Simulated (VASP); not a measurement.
# Y3LuO2 (P4mm) in VASP: further runs

Y3LuO2 is run at these levels: PBE; tasks: single point.

Everything below comes from runs of VASP 6.6.1. Logs are shortened: lines on timing, memory, paths and dates and some standing lists are left out, and cuts for length are marked.

**1. The cell of the first run**

The structure is tetragonal, space group P4mm (No. 99). The conventional cell has a = 4.551 Å, b = 4.551 Å, c = 6.450 Å, α = 90.00°, β = 90.00°, γ = 90.00°. Y (site symmetry 2mm) has 4 O at 2.35 Å and 4 Y at 3.22 Å within 3.3 Å. Within 2.9 Å of Y (site symmetry 4mm) lie 1 O at 2.20 Å. Within 2.9 Å of Lu (site symmetry 4mm) lie 1 O at 2.16 Å. O (site symmetry 4mm) has 1 Lu at 2.16 Å and 4 Y at 2.35 Å within 2.9 Å. O (site symmetry 4mm) has 5 Y at 2.20 to 2.35 Å within 2.9 Å.

The cell was built from a structure type or drawn by symmetry, and may not be a known phase.

**2. Single point, PBE**

INCAR

```
SYSTEM = Y3LuO2
ALGO = Normal ; EDIFF = 1E-6
ENCUT = 520 ; GGA = PE
ISIF = 2 ; ISMEAR = 0
LASPH = .TRUE. ; LCHARG = .FALSE.
LREAL = .FALSE. ; LWAVE = .FALSE.
NBANDS = 44 ; NELM = 80
PREC = Accurate ; SIGMA = 0.1
```

KPOINTS

```
k-points
0
G
  6 6 2
  0 0 0
```

POSCAR

```
Y3LuO2
1.0
    4.5511008458      0.0000000000      0.0000000000
    0.0000000000      4.5511008458      0.0000000000
    0.0000000000      0.0000000000      6.4497423331
Y Lu O
3 1 2
Direct
    0.5000000000      0.0000000000      0.9975895974
    0.0000000000      0.5000000000      0.9975895974
    0.0000000000      0.0000000000      0.4307075890
    0.5000000000      0.5000000000      0.5754043573
    0.5000000000      0.5000000000     -0.0902952601
    0.0000000000      0.0000000000      1.0890041489
```

Potentials or basis: VASP PAW PBE potentials, release 64 (Y_sv, Lu, O).

Launch:

```bash
$ cat potpaw_PBE.64/Y_sv/POTCAR potpaw_PBE.64/Lu/POTCAR potpaw_PBE.64/O/POTCAR > POTCAR
$ mpirun -np 1 vasp_std > vasp.out
```

OUTCAR:

```text
SYSTEM = Y3LuO2
   EDIFF = 1E-6
   ENCUT = 520
   GGA = PE
   ISIF = 2
   ISMEAR = 0
   LASPH = .TRUE.
   LREAL = .FALSE.
   NELM = 80
   PREC = Accurate

 ion  position               nearest neighbor table
   1  0.500  0.000  0.998-   5 2.35   5 2.35   6 2.35   6 2.35   2 3.22   2 3.22   2 3.22   2 3.22
                             4 3.55   4 3.55   3 3.60   3 3.60   3 4.31   3 4.31
   2  0.000  0.500  0.998-   5 2.35   5 2.35   6 2.35   6 2.35   1 3.22   1 3.22   1 3.22   1 3.22
                             4 3.55   4 3.55   3 3.60   3 3.60   3 4.31   3 4.31
   3  0.000  0.000  0.431-   6 2.20   4 3.35   4 3.35   4 3.35   4 3.35   1 3.60   1 3.60   2 3.60
                             2 3.60   1 4.31   2 4.31   1 4.31   2 4.31
   4  0.500  0.500  0.575-   5 2.16   3 3.35   3 3.35   3 3.35   3 3.35   1 3.55   2 3.55   2 3.55
                             1 3.55
   5  0.500  0.500  0.910-   4 2.16   2 2.35   1 2.35   1 2.35   2 2.35
   6  0.000  0.000  0.089-   3 2.20   2 2.35   1 2.35   2 2.35   1 2.35

  LATTYP: Found a simple tetragonal cell.
 ALAT       =     4.5511008458
 C/A-ratio  =     1.4171829084

  Lattice vectors:

 A1 = (   4.5511008458,   0.0000000000,   0.0000000000)
 A2 = (   0.0000000000,   4.5511008458,   0.0000000000)
 A3 = (   0.0000000000,   0.0000000000,   6.4497423331)

Analysis of symmetry for initial positions (statically):
=====================================================================
 Subroutine PRICEL returns:
 Original cell was already a primitive cell.

 Routine SETGRP: Setting up the symmetry group for a
 simple tetragonal supercell.

 Subroutine GETGRP returns: Found  8 space group operations
 (whereof  8 operations were pure point group operations)
 out of a pool of 16 trial point group operations.

The static configuration has the point symmetry C_4v.

Analysis of symmetry for dynamics (positions and initial velocities):
=====================================================================
 Subroutine PRICEL returns:
 Original cell was already a primitive cell.

 Routine SETGRP: Setting up the symmetry group for a
 simple tetragonal supercell.

 Subroutine GETGRP returns: Found  8 space group operations
 (whereof  8 operations were pure point group operations)
 out of a pool of 16 trial point group operations.

The dynamic configuration has the point symmetry C_4v.

 Subroutine INISYM returns: Found  8 space group operations
 (whereof  8 operations are pure point group operations),
 and found     1 'primitive' translations

----------------------------------------------------------------------------------------

                                     Primitive cell

  volume of cell :     133.5904

  direct lattice vectors                    reciprocal lattice vectors
     4.551100846  0.000000000  0.000000000     0.219727058  0.000000000  0.000000000
     0.000000000  4.551100846  0.000000000     0.000000000  0.219727058  0.000000000
     0.000000000  0.000000000  6.449742333     0.000000000  0.000000000  0.155044953

  length of vectors
     4.551100846  4.551100846  6.449742333     0.219727058  0.219727058  0.155044953

  position of ions in fractional coordinates (direct lattice)
     0.500000000  0.000000000  0.997589597
     0.000000000  0.500000000  0.997589597
     0.000000000  0.000000000  0.430707589
     0.500000000  0.500000000  0.575404357
     0.500000000  0.500000000  0.909704740
     0.000000000  0.000000000  0.089004149

  ion indices of the primitive-cell ions
   primitive index   ion index
                 1           1
                 2           2
                 3           3
                 4           4
                 5           5
                 6           6

----------------------------------------------------------------------------------------

 KPOINTS: k-points

Automatic generation of k-mesh.
 Grid dimensions read from file:
 generate k-points for:    6    6    2

 Generating k-lattice:

  Cartesian coordinates                     Fractional coordinates (reciprocal lattice)
     0.036621176  0.000000000  0.000000000     0.166666667  0.000000000  0.000000000
     0.000000000  0.036621176  0.000000000     0.000000000  0.166666667  0.000000000
     0.000000000  0.000000000  0.077522477     0.000000000  0.000000000  0.500000000

  Length of vectors
     0.036621176  0.036621176  0.077522477

  Shift w.r.t. Gamma in fractional coordinates (k-lattice)
     0.000000000  0.000000000  0.000000000

 Subroutine IBZKPT returns following result:
 ===========================================

 Found     20 irreducible k-points:

 Following reciprocal coordinates:
            Coordinates               Weight
  0.000000  0.000000  0.000000      1.000000
  0.166667  0.000000  0.000000      4.000000
  0.333333  0.000000  0.000000      4.000000
  0.500000  0.000000  0.000000      2.000000
  0.166667  0.166667  0.000000      4.000000
  0.333333  0.166667  0.000000      8.000000
[... 12 lines left out ...]
  0.500000  0.333333  0.500000      4.000000
  0.500000  0.500000  0.500000      1.000000
   k-points           NKPTS =     20   k-points in BZ     NKDIM =     20   number of bands    NBANDS=     44
   number of dos      NEDOS =    301   number of ions     NIONS =      6
   total plane-waves  NPLWV =  62208
   dimension x,y,z NGX =    36 NGY =   36 NGZ =   48
   dimension x,y,z NGXF=    72 NGYF=   72 NGZF=   96
   ions per type =               3   1   2
   NGX,Y,Z   is equivalent  to a cutoff of  13.15, 13.15, 12.37 a.u.
   NGXF,Y,Z  is equivalent  to a cutoff of  26.30, 26.30, 24.74 a.u.
 SYSTEM =  Y3LuO2
   PREC   = accura    normal or accurate (medium, high low for compatibility)
   ISTART =      0    job   : 0-new  1-cont  2-samecut
   ICHARG =      2    charge: 1-file 2-atom 10-const
   ISPIN  =      1    spin polarized calculation?
   LNONCOLLINEAR =      F non collinear calculations
   LSORBIT =      F    spin-orbit coupling
   LASPH  =      T    aspherical Exc in radial PAW
   ENCUT  =  520.0 eV  38.22 Ry    6.18 a.u.   8.46  8.46 11.99*2*pi/ulx,y,z
   NELM   =     80;   NELMIN=  2; NELMDL= -5     # of ELM steps
   EDIFF  = 0.1E-05   stopping-criterion for ELM
   LREAL  =      F    real-space projection
   EDIFFG = 0.1E-04   stopping-criterion for IOM
   NSW    =      0    number of steps for IOM
   IBRION =     -1    ionic relax: 0-MD 1-quasi-New 2-CG
   NFREE  =      0    steps in history (QN), initial steepest desc. (CG)
   ISIF   =      2    stress and relaxation
   ISYM   =      2    0-nonsym 1-usesym 2-fastsym
   POTIM  = 0.5000    time-step for ionic-motion
   TEBEG  =    0.0;   TEEND  =   0.0 temperature during run
   PSTRESS=    0.0 pullay stress
   NELECT =      70.0000    total number of electrons
   NUPDOWN=      -1.0000    fix difference up-down
   EMIN   =  10.00;   EMAX   =-10.00  energy-range for DOS
   EFERMI =   0.00;   METHOD = LEGACY
   ISMEAR =     0;   SIGMA  =   0.10  broadening in eV -4-tet -1-fermi 0-gaus
   EFERMI_NEDOS =   21; number of points for ismear=-14 and -15
   IALGO  =     38    algorithm
   IMIX   =      4    mixing-type and parameters
     AMIX     =   0.40;   BMIX     =  1.00
     AMIX_MAG =   1.60;   BMIX_MAG =  1.00
  volume/ion in A,a.u.               =      22.27       150.25
  Fermi-wavevector in a.u.,A,eV,Ry     =   1.319823  2.494104 23.700440  1.741933
  Thomas-Fermi vector in A             =   2.449694
   LORBIT       =      0    0 simple, 1 ext, 2 COOP (PROOUT), +10 PAW based schemes
   GGA     = PE    functional components
   LHFCALC =     F    Hartree Fock is set to
   AEXX    =    0.0000 exact exchange contribution
   IVDW    =     0    specifies the selected vdW correction
   LEPSILON=     F    determine dielectric tensor
   LRPA    =     F    only Hartree local field effects (RPA)
 non-spin polarized calculation
 Gauss-broadening in eV      SIGMA  =   0.10
  energy-cutoff  :      520.00
  volume of cell :      133.59
 maximum number of plane-waves:      3624
 NGX is ok and might be reduce to    36
   NGX = 17   NGY = 17   NGZ = 23

 number of electron      70.0000026 magnetization

 Free energy of the ion-electron system (eV)
  ---------------------------------------------------
  ext. energy  EPLUGINS =         0.00000000
  ---------------------------------------------------
  free energy    TOTEN  =       -44.83646181 eV

  energy without entropy =      -44.82104716  energy(sigma->0) =      -44.82875448

 E-fermi :   3.5480     XC(G=0): -10.0558

 val. band max:        3.5478596086   @ k =   0.3333   0.3333   0.0000
 cond. band min:       3.7034014679   @ k =   0.3333   0.3333   0.5000
 fundamental gap:      0.1555418594
 Fermi energy:         3.5480479288

 k-point     1 :       0.0000    0.0000    0.0000
  band No.  band energies     occupation
      1     -52.8548      2.00000
      2     -39.3975      2.00000
      3     -39.2194      2.00000
      4     -39.1227      2.00000
      5     -23.6015      2.00000
      6     -23.5629      2.00000
[... 36 lines left out ...]
     43       7.2972      0.00000
     44       7.7122      0.00000

 k-point     2 :       0.1667    0.0000    0.0000
  band No.  band energies     occupation
      1     -52.8548      2.00000
      2     -39.3851      2.00000
      3     -39.2308      2.00000
      4     -39.1226      2.00000
      5     -23.6028      2.00000
      6     -23.5650      2.00000
[... 36 lines left out ...]
     43       6.9905      0.00000
     44       7.1687      0.00000

 k-point     3 :       0.3333    0.0000    0.0000
  band No.  band energies     occupation
      1     -52.8547      2.00000
      2     -39.3516      2.00000
      3     -39.2624      2.00000
      4     -39.1225      2.00000
      5     -23.6053      2.00000
      6     -23.5693      2.00000
[... 36 lines left out ...]
     43       6.6120      0.00000
     44       6.8693      0.00000

 k-point     4 :       0.5000    0.0000    0.0000
  band No.  band energies     occupation
      1     -52.8547      2.00000
      2     -39.3070      2.00000
      3     -39.3060      2.00000
      4     -39.1224      2.00000
      5     -23.6066      2.00000
      6     -23.5714      2.00000
[... 694 lines left out ...]
     43       6.5473      0.00000
     44       6.8547      0.00000

 k-point    19 :       0.5000    0.3333    0.5000
  band No.  band energies     occupation
      1     -52.8546      2.00000
      2     -39.3040      2.00000
      3     -39.3038      2.00000
      4     -39.1226      2.00000
      5     -23.6124      2.00000
      6     -23.5763      2.00000
[... 36 lines left out ...]
     43       6.4568      0.00000
     44       6.6226      0.00000

 k-point    20 :       0.5000    0.5000    0.5000
  band No.  band energies     occupation
      1     -52.8546      2.00000
      2     -39.3030      2.00000
      3     -39.3030      2.00000
      4     -39.1226      2.00000
      5     -23.6140      2.00000
      6     -23.5778      2.00000
[... 36 lines left out ...]
     43       6.6427      0.00000
     44       6.7257      0.00000

------------------------ aborting loop because EDIFF is reached ----------------------------------------

  FORCE on cell =-STRESS in cart. coord.  units (eV):
  Direction    XX          YY          ZZ          XY          YZ          ZX
  --------------------------------------------------------------------------------------
  -------------------------------------------------------------------------------------
  Total        0.0680736      0.0680736      0.0958122      0.0000000      0.0000000     -0.0000000
  in kB        0.8164203      0.8164203      1.1490958      0.0000000      0.0000000     -0.0000000
  external PRESSURE =       0.9273122 kB  Pullay stress =       0.0000000 kB

 VOLUME and BASIS-vectors are now :
 -----------------------------------------------------------------------------
  energy-cutoff  :      520.00
  volume of cell :      133.59
      direct lattice vectors                 reciprocal lattice vectors
     4.551100846  0.000000000  0.000000000     0.219727058  0.000000000  0.000000000
     0.000000000  4.551100846  0.000000000     0.000000000  0.219727058  0.000000000
     0.000000000  0.000000000  6.449742333     0.000000000  0.000000000  0.155044953

 POSITION                                       TOTAL-FORCE (eV/Angst)
 -----------------------------------------------------------------------------------
      2.27555      0.00000      6.43420         0.000000     -0.000000      0.004130
      0.00000      2.27555      6.43420        -0.000000     -0.000000      0.004130
      0.00000      0.00000      2.77795         0.000000     -0.000000      0.000555
      2.27555      2.27555      3.71121         0.000000      0.000000     -0.095267
      2.27555      2.27555      5.86736         0.000000      0.000000      0.090497
      0.00000      0.00000      0.57405         0.000000     -0.000000     -0.004046
 -----------------------------------------------------------------------------------
    total drift:                                0.000000      0.000000     -0.000522

  FREE ENERGIE OF THE ION-ELECTRON SYSTEM (eV)
  ---------------------------------------------------
  free  energy   TOTEN  =       -44.8364618095 eV

  energy  without entropy=      -44.8210471584  energy(sigma->0) =      -44.82875448
```

Wall time 73 s (1 thread of Intel Xeon 6975P-C (Granite Rapids), shared host); peak memory 0.31 GiB.

What came out:

- Free energy: -44.8365 eV
- Pressure: 0.1 GPa
- Largest force: 0.095 eV/Å
- Band gap on the k mesh: zero (bands 35 and 36 overlap by 0.12 eV)

Forces in eV/Å, atoms in the order of the input:
```
Y    0.000  0.000  0.004
Y    0.000  0.000  0.004
Y    0.000  0.000  0.001
Lu   0.000  0.000 -0.095
O    0.000  0.000  0.090
O    0.000  0.000 -0.004
```

Caveat: the k points lie up to 0.49 Å⁻¹ apart; spin-orbit coupling is left out, which moves the levels of the heavy elements.

(Continued in part 2 of 2.)
